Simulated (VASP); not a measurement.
Runs of VASP 6.6.1 on Fe. The structure is that of space group Fddd (No. 70), or close to it. The cells are those of the table. 

| cell | gap on the mesh (eV) | pressure (GPa) |
| --- | --- | --- |
| a = 4.036, b = 4.036, c = 2.371 Å, angles 98.2, 98.2, 146.4°, 2 atoms | none | 31.0 |
| a = 4.094, b = 4.094, c = 2.405 Å, angles 98.2, 98.2, 146.4°, 2 atoms | none | 14.0 |
| a = 4.150, b = 4.150, c = 2.438 Å, angles 98.2, 98.2, 146.4°, 2 atoms | none | 0.4 |
| a = 4.204, b = 4.204, c = 2.470 Å, angles 98.2, 98.2, 146.4°, 2 atoms | none | (a) |

Alike in all rows: task single point; level r2SCAN; potentials or basis VASP PAW PBE potentials, release 64 (Fe); no spin polarisation; k mesh 17 × 17 × 17; cutoff (eV) 520; smearing fermi-dirac 0.1 eV.

Estimate the missing entries.

(a) -10.4.

Caveats: the PAW data sets were made with another functional, which shifts forces and pressure a little; the run has no spin polarisation; the cell stands under pressure (at least some runs); the cell stands under tension (at least some runs).

A gap of «none» marks levels without a gap at the run's occupations.

Timing: 4 timed runs behind this (r2SCAN single point; inputs of 2 atoms) needed 8.3 to 12 min of wall time each, on one MPI rank of Intel Xeon 6975P-C (Granite Rapids). Launch command: `mpirun -np 1 vasp_std > vasp.out`. The hosts were shared with other jobs.
